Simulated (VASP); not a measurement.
Here is a VASP 6.6.1 calculation.

The input POSCAR:

```
Ni
1.0
    3.9392869098      0.0000000000      0.0000000000
   -1.9696434549      3.4115225367      0.0000000000
    0.0000000000      0.0000000000      2.3668448275
Ni
3
Direct
    1.0000000000      0.0000000000      0.0000000000
    0.3333333333      0.6666666667      0.5000000000
    0.6666666667      0.3333333333      0.5000000000
```

The input INCAR.step1:

```
SYSTEM = Ni
ALGO = Normal
EDIFF = 1E-4
ENCUT = 520
GGA = PE
ISMEAR = -1
LASPH = .True.
LCHARG = .False.
LREAL = .False.
LWAVE = .True.
NBANDS = 22
NELM = 100
PREC = Accurate
SIGMA = 0.1
```

INCAR.step2

```
SYSTEM = Ni
ALGO = Normal
EDIFF = 1E-6
ENCUT = 520
ISIF = 2
ISMEAR = -1
ISTART = 1
LASPH = .True.
LCHARG = .False.
LMIXTAU = .True.
LREAL = .False.
LWAVE = .False.
METAGGA = R2SCAN
NBANDS = 22
NELM = 100
PREC = Accurate
SIGMA = 0.1
```

KPOINTS

```
k-points
0
Gamma
  9 9 13
  0 0 0
```

Potentials or basis: VASP PAW PBE potentials, release 64 (Ni).

The run is started by

```bash
$ cat potpaw_PBE.64/Ni/POTCAR > POTCAR
$ cp INCAR.step1 INCAR
$ mpirun -np 1 vasp_std > vasp.out
$ cp INCAR.step2 INCAR
$ mpirun -np 1 vasp_std > vasp.out
```

**Question.** Predict the band gap on the k mesh.

**Answer.** Zero (bands 15 and 16 overlap by 0.69 eV).

**Question.** Estimate the pressure.

**Answer.** 0.6 GPa.

Stress tensor (GPa, compression positive):
```
0.61 0.00 0.00
0.00 0.61 0.00
0.00 0.00 0.46
```

Caveat: the PAW data sets were made with another functional, which shifts forces and pressure a little; the run has no spin polarisation. Spin polarisation is off, so any magnetic state and its effect on volume and gap are missing.

Time and hardware: the r2SCAN single point behind this (3 atoms in its input) needed 3.5 min on one MPI rank of Intel Xeon Platinum 8259CL (Skylake/Cascade Lake). The host was shared, so the time is rough.
